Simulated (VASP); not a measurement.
# Rb (I4/mmm) in VASP: notebook

Rb is run at these levels: PBEsol; tasks: single point.

All numbers are computed with VASP 6.6.1; they aren't measurements. Logs are shortened: lines on timing, memory, paths and dates and some standing lists are left out, and cuts for length are marked.

### Step 1. The cell of the first run

It takes space group I4/mmm (No. 139, tetragonal). The conventional cell has a = 4.993 Å, b = 4.993 Å, c = 7.498 Å, α = 90.00°, β = 90.00°, γ = 90.00°.

### Step 2. Single point, PBEsol (strain -0.030 along x and y, +0.030 along z)

Input file INCAR:

```
  PREC = Accurate
  ENCUT = 520
  EDIFF = 1E-6
  ISMEAR = 0
  SIGMA = 0.15
  LREAL = F
  LASPH = T
  NELM = 80
  ALGO = Fast
  ISIF = 2
  LWAVE = F
  LCHARG = F
  GGA = PS
  NBANDS = 10
```

Input file KPOINTS:

```
regular mesh
0
Gamma
  12 12 12
```

Input file POSCAR:

```
Rb
1.0
    0.0000000000      3.5306881299      3.7490812101
    3.5306881299      0.0000000000      3.7490812101
    3.5306881299      3.5306881299      0.0000000000
Rb
1
Direct
    0.0000000000      0.0000000000      0.0000000000
```

Potentials or basis: VASP PAW PBE potentials, release 64 (Rb_sv).

Run with:

```console
$ cat potpaw_PBE.64/Rb_sv/POTCAR > POTCAR
$ mpirun -np 1 vasp_std > vasp.out
```

OUTCAR:

```text
PREC = Accurate
   ENCUT = 520
   EDIFF = 1E-6
   ISMEAR = 0
   LREAL = F
   LASPH = T
   NELM = 80
   ISIF = 2
   GGA = PS

 ion  position               nearest neighbor table
   1  0.000  0.000  0.000-

  LATTYP: Found a body centered tetragonal cell.
 ALAT       =     4.9931470378
 C/A-ratio  =     1.5016906899

  Lattice vectors:

 A1 = (  -3.5306881299,   0.0000000000,   3.7490812101)
 A2 = (   3.5306881299,   0.0000000000,   3.7490812101)
 A3 = (   0.0000000000,   3.5306881299,  -3.7490812101)

Analysis of symmetry for initial positions (statically):
=====================================================================
 Subroutine PRICEL returns:
 Original cell was already a primitive cell.

 Routine SETGRP: Setting up the symmetry group for a
 body centered tetragonal supercell.

 Subroutine GETGRP returns: Found 16 space group operations
 (whereof 16 operations were pure point group operations)
 out of a pool of 16 trial point group operations.

The static configuration has the point symmetry D_4h.

Analysis of symmetry for dynamics (positions and initial velocities):
=====================================================================
 Subroutine PRICEL returns:
 Original cell was already a primitive cell.

 Routine SETGRP: Setting up the symmetry group for a
 body centered tetragonal supercell.

 Subroutine GETGRP returns: Found 16 space group operations
 (whereof 16 operations were pure point group operations)
 out of a pool of 16 trial point group operations.

The dynamic configuration has the point symmetry D_4h.

 Subroutine INISYM returns: Found 16 space group operations
 (whereof 16 operations are pure point group operations),
 and found     1 'primitive' translations

----------------------------------------------------------------------------------------

                                     Primitive cell

  volume of cell :      93.4703

  direct lattice vectors                    reciprocal lattice vectors
     0.000000000  3.530688130  3.749081210    -0.141615453  0.141615453  0.133366009
     3.530688130  0.000000000  3.749081210     0.141615453 -0.141615453  0.133366009
     3.530688130  3.530688130  0.000000000     0.141615453  0.141615453 -0.133366009

  length of vectors
     5.149890153  5.149890153  4.993147038     0.240616636  0.240616636  0.240616636

  position of ions in fractional coordinates (direct lattice)
     0.000000000  0.000000000  0.000000000

  ion indices of the primitive-cell ions
[... 80 lines left out ...]
   ISIF   =      2    stress and relaxation
   ISYM   =      2    0-nonsym 1-usesym 2-fastsym
   POTIM  = 0.5000    time-step for ionic-motion
   TEBEG  =    0.0;   TEEND  =   0.0 temperature during run
   PSTRESS=    0.0 pullay stress
   NELECT =       9.0000    total number of electrons
   NUPDOWN=      -1.0000    fix difference up-down
   EMIN   =  10.00;   EMAX   =-10.00  energy-range for DOS
   EFERMI =   0.00;   METHOD = LEGACY
   ISMEAR =     0;   SIGMA  =   0.15  broadening in eV -4-tet -1-fermi 0-gaus
   EFERMI_NEDOS =   21; number of points for ismear=-14 and -15
   IALGO  =     68    algorithm
   IMIX   =      4    mixing-type and parameters
     AMIX     =   0.40;   BMIX     =  1.00
     AMIX_MAG =   1.60;   BMIX_MAG =  1.00
  volume/ion in A,a.u.               =      93.47       630.77
  Fermi-wavevector in a.u.,A,eV,Ry     =   0.750351  1.417958  7.660443  0.563027
  Thomas-Fermi vector in A             =   1.847082
   LORBIT       =      0    0 simple, 1 ext, 2 COOP (PROOUT), +10 PAW based schemes
   GGA     = PS    functional components
   LHFCALC =     F    Hartree Fock is set to
   AEXX    =    0.0000 exact exchange contribution
   IVDW    =     0    specifies the selected vdW correction
   LEPSILON=     F    determine dielectric tensor
   LRPA    =     F    only Hartree local field effects (RPA)
 non-spin polarized calculation
 RMM-DIIS sequential band-by-band and
 Gauss-broadening in eV      SIGMA  =   0.15
  energy-cutoff  :      520.00
  volume of cell :       93.47
 maximum number of plane-waves:      2546
 NGX is ok and might be reduce to    40

 number of electron       9.0000000 magnetization

 Free energy of the ion-electron system (eV)
  ---------------------------------------------------
  ext. energy  EPLUGINS =         0.00000000
  ---------------------------------------------------
  free energy    TOTEN  =        -1.02584318 eV

  energy without entropy =       -1.01588034  energy(sigma->0) =       -1.02086176

 E-fermi :  -0.1175     XC(G=0):  -5.4542

 val. band max:       -0.1401120215   @ k =   0.5000   0.0833   0.2500
 cond. band min:      -0.1157320254   @ k =  -0.4167   0.0833   0.0000
 fundamental gap:      0.0243799960
 Fermi energy:        -0.1174648959

 k-point     1 :       0.0000    0.0000    0.0000
  band No.  band energies     occupation
      1     -28.9796      2.00000
      2     -13.0306      2.00000
      3     -13.0294      2.00000
      4     -13.0294      2.00000
      5      -2.0504      2.00000
      6       3.3335      0.00000
      7       3.5438      0.00000
      8       3.5438      0.00000
      9       4.5217      0.00000
     10       4.9962      0.00000
[... 287 lines left out ...]
 k-point    24 :      -0.4167    0.1667    0.0000
  band No.  band energies     occupation
      1     -28.9760      2.00000
      2     -13.1092      2.00000
      3     -13.0596      2.00000
      4     -13.0403      2.00000
      5       0.2536      0.00047
      6       0.6738      0.00000
      7       2.4031      0.00000
      8       3.5873      0.00000
      9       4.6805      0.00000
     10       5.3598      0.00000

 [... further k-points ...]

------------------------ aborting loop because EDIFF is reached ----------------------------------------

  FORCE on cell =-STRESS in cart. coord.  units (eV):
  Direction    XX          YY          ZZ          XY          YZ          ZX
  --------------------------------------------------------------------------------------
  -------------------------------------------------------------------------------------
  Total       -0.1015751     -0.1015751     -0.1351782      0.0000000      0.0000000     -0.0000000
  in kB       -1.7411023     -1.7411023     -2.3170946      0.0000000      0.0000000     -0.0000000
  external PRESSURE =      -1.9330997 kB  Pullay stress =       0.0000000 kB

 VOLUME and BASIS-vectors are now :
 -----------------------------------------------------------------------------
  energy-cutoff  :      520.00
  volume of cell :       93.47
      direct lattice vectors                 reciprocal lattice vectors
     0.000000000  3.530688130  3.749081210    -0.141615453  0.141615453  0.133366009
     3.530688130  0.000000000  3.749081210     0.141615453 -0.141615453  0.133366009
     3.530688130  3.530688130  0.000000000     0.141615453  0.141615453 -0.133366009

 POSITION                                       TOTAL-FORCE (eV/Angst)
 -----------------------------------------------------------------------------------
      0.00000      0.00000      0.00000         0.000000      0.000000      0.000000
 -----------------------------------------------------------------------------------
    total drift:                               -0.000000     -0.000000     -0.000000

  FREE ENERGIE OF THE ION-ELECTRON SYSTEM (eV)
  ---------------------------------------------------
  free  energy   TOTEN  =        -1.0258431822 eV

  energy  without entropy=       -1.0158803440  energy(sigma->0) =       -1.02086176
```

OSZICAR:

```text
N       E                     dE             d eps       ncg     rms          rms(c)
DAV:   1     0.441325909566E+02    0.44133E+02   -0.32150E+03  3268   0.649E+02
DAV:   2     0.184952114067E+01   -0.42283E+02   -0.41291E+02  3622   0.125E+02
DAV:   3    -0.907378469437E+00   -0.27569E+01   -0.27502E+01  4290   0.331E+01
DAV:   4    -0.102374345551E+01   -0.11636E+00   -0.11616E+00  4642   0.593E+00
DAV:   5    -0.102556586105E+01   -0.18224E-02   -0.18223E-02  4418   0.715E-01    0.105E+00
RMM:   6    -0.102538093998E+01    0.18492E-03   -0.15361E-03  3824   0.251E-01    0.645E-01
RMM:   7    -0.102576348592E+01   -0.38255E-03   -0.36213E-03  4076   0.367E-01    0.485E-02
RMM:   8    -0.102583773314E+01   -0.74247E-04   -0.20618E-04  4931   0.936E-02    0.744E-03
RMM:   9    -0.102584190261E+01   -0.41695E-05   -0.47535E-05  5359   0.326E-02    0.618E-03
RMM:  10    -0.102584306177E+01   -0.11592E-05   -0.88734E-06  5061   0.146E-02    0.368E-03
RMM:  11    -0.102584318220E+01   -0.12043E-06   -0.29891E-06  4308   0.743E-03
   1 F= -.10258432E+01 E0= -.10208618E+01  d E =-.996284E-02
```

It took 2.1 min on 1 thread of Intel Xeon Platinum 8488C (Sapphire Rapids), shared host; peak memory 0.33 GiB.

What came out:

```
Free energy            : -1.0258 eV
Pressure               : -0.2 GPa
Band gap on the k mesh : zero (an odd number of electrons rules out a gap without spin polarisation)
```

Caveat: the cell differs from its parent crystal (strain -0.030 along x and y, +0.030 along z); the PAW data sets were made with another functional, which shifts forces and pressure a little.

### Step 3. Single point, PBEsol (strain +0.000 along x and y, -0.030 along z)

Input file INCAR:

```
PREC = Accurate
ENCUT = 520
EDIFF = 1E-7
ISMEAR = 0
SIGMA = 0.15
LREAL = False
LASPH = True
NELM = 60
ALGO = Fast
ISIF = 2
LWAVE = False
LCHARG = False
GGA = PS
NBANDS = 10
```

KPOINTS is that of step 2.

Input file POSCAR:

```
Rb
1.0
    0.0000000000      3.6398846700      3.5306881299
    3.6398846700      0.0000000000      3.5306881299
    3.6398846700      3.6398846700      0.0000000000
Rb
1
Direct
    0.0000000000      0.0000000000      0.0000000000
```

Potentials or basis: VASP PAW PBE potentials, release 64 (Rb_sv).

Run with:

```console
$ cat potpaw_PBE.64/Rb_sv/POTCAR > POTCAR
$ mpirun -np 1 vasp_std > vasp.out
```

Run time: 2.6 min. Hardware: 1 thread of Intel Xeon Platinum 8488C (Sapphire Rapids), shared host; peak memory 0.33 GiB.

The run converged. Its results:

```
Free energy            : -1.0262 eV
Pressure               : -0.2 GPa
Band gap on the k mesh : zero (an odd number of electrons rules out a gap without spin polarisation)
```

Levels at points of the mesh, in eV from the Fermi level:
| k point | band 2 | band 3 | band 4 | band 5 | band 6 | band 7 | band 8 | band 9 |
| --- | --- | --- | --- | --- | --- | --- | --- | --- |
| (0.00, 0.00, 0.00) | -12.91 | -12.91 | -12.91 | -1.93 | 3.55 | 3.55 | 3.65 | 4.79 |
| (0.50, 0.00, 0.00) | -13.00 | -12.92 | -12.92 | 0.15 | 0.65 | 3.29 | 3.46 | 5.47 |
| (0.50, 0.50, 0.00) | -12.99 | -12.94 | -12.94 | 0.72 | 1.50 | 1.79 | 4.28 | 4.28 |
| (0.50, 0.00, 0.50) | -12.99 | -12.94 | -12.94 | 0.62 | 1.31 | 1.87 | 4.43 | 4.49 |

Caveat: the cell differs from its parent crystal (strain +0.000 along x and y, -0.030 along z); the PAW data sets were made with another functional, which shifts forces and pressure a little.

### Step 4. Single point, PBEsol (strain +0.015 along x and y, -0.030 along z)

Input file INCAR:

```
SYSTEM = Rb
  ALGO = Fast
  EDIFF = 1E-6
  ENCUT = 520
  GGA = PS
  ISIF = 2
  ISMEAR = 0
  LASPH = .True.
  LCHARG = .False.
  LREAL = .False.
  LWAVE = .False.
  NBANDS = 10
  NELM = 60
  PREC = Accurate
  SIGMA = 0.15
```

Input file KPOINTS:

```
k-points
0
Gamma
  12 12 12
  0 0 0
```

Input file POSCAR:

```
Rb
1.0
    0.0000000000      3.6944829400      3.5306881299
    3.6944829400      0.0000000000      3.5306881299
    3.6944829400      3.6944829400      0.0000000000
Rb
1
Direct
    0.0000000000      0.0000000000      0.0000000000
```

Run with:

```console
$ cat potpaw_PBE.64/Rb_sv/POTCAR > POTCAR
$ mpirun -np 1 vasp_std > vasp.out
```

Run time: 2.2 min. Hardware: 1 thread of Intel Xeon Platinum 8488C (Sapphire Rapids), shared host; peak memory 0.33 GiB.

The run converged. Its results:

- Free energy: -1.0222 eV
- Pressure: -0.3 GPa
- Band gap on the k mesh: zero (an odd number of electrons rules out a gap without spin polarisation)

Levels at points of the mesh, in eV from the Fermi level:
```
           k point  band 1  band 2  band 3  band 4  band 5  band 6  band 7  band 8  band 9  band 10
(0.00, 0.00, 0.00)  -28.88  -12.93  -12.93  -12.93   -1.89    3.51    3.51    3.66    4.68     4.97
(0.50, 0.00, 0.00)  -28.88  -13.01  -12.95  -12.94    0.15    0.63    3.23    3.47    5.40     5.56
(0.50, 0.50, 0.00)  -28.88  -13.01  -12.96  -12.96    0.76    1.52    1.77    4.13    4.13     4.63
(0.50, 0.00, 0.50)  -28.88  -13.00  -12.96  -12.95    0.61    1.25    1.89    4.36    4.43     4.64
```

Caveat: the cell differs from its parent crystal (strain +0.015 along x and y, -0.030 along z); the PAW data sets were made with another functional, which shifts forces and pressure a little.

### Step 5. Overview

```tsv
cell	further INCAR settings	gap on the mesh (eV)	pressure (GPa)
a = 5.150, b = 5.150, c = 4.993 Å, angles 61.0, 61.0, 58.0°, 1 atom	ALGO = Fast; EDIFF = 1e-06; NBANDS = 10	none	-0.2
a = 5.071, b = 5.071, c = 5.148 Å, angles 59.5, 59.5, 61.0°, 1 atom	ALGO = Fast; EDIFF = 1e-07; NBANDS = 10	none	-0.2
a = 5.110, b = 5.110, c = 5.225 Å, angles 59.3, 59.3, 61.5°, 1 atom	ALGO = Fast; EDIFF = 1e-06; NBANDS = 10	none	-0.3
```

Alike in all rows: task single point; level PBEsol; potentials or basis VASP PAW PBE potentials, release 64 (Rb_sv); no spin polarisation; k mesh 12 × 12 × 12; cutoff (eV) 520; smearing gaussian 0.15 eV.

Caveats: the PAW data sets were made with another functional, which shifts forces and pressure a little.

Total energies depend on the potentials used, so only differences within one code and one set of settings carry meaning.

The gap in the log of VASP goes by the Fermi energy; the results here count the filled bands.